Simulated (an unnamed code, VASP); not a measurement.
Ru in VASP and in the unnamed code

```xyz
8
Lattice="4.8121 0.0000 0.0000 0.0000 4.8121 0.0000 0.0000 0.0000 4.8121" Properties=species:S:1:pos:R:3 pbc="T T T"
Ru    4.8121    4.8121    4.8121
Ru    2.4060    2.4060    2.4060
Ru    1.2030    0.0000    2.4060
Ru    3.6091    4.8121    2.4060
Ru    2.4060    1.2030    4.8121
Ru    2.4060    3.6091    0.0000
Ru    0.0000    2.4060    1.2030
Ru    0.0000    2.4060    3.6091
```

Alike in both runs: functional r2SCAN; k mesh 6 × 6 × 6; occupations fermi-dirac, width 0.1 eV; no spin polarisation.

The unnamed code relaxed the structure, and its values are those at the end. VASP's run is a single point on that final structure, the one shown.

|  | VASP | unnamed code |
| --- | --- | --- |
| version | VASP 6.6.1 | unnamed code |
| potentials or method | VASP PAW PBE potentials, release 64 (Ru_pv) | plane waves (500 eV) with PAW, scalar-relativistic |
| plane-wave cutoff (eV) | 520 | 500 |
| valence electrons in the cell | 112 | 128 |

The unnamed code gave:

- pressure (GPa): 0.0

Q: What did VASP give for the same quantities?

A: Pressure (GPa): 1.4.

VASP's potentials were made for PBE, not for r2SCAN. VASP's potentials hold 112 valence electrons a cell and the unnamed code's 128, so a difference there can come from the potentials and not from the codes.
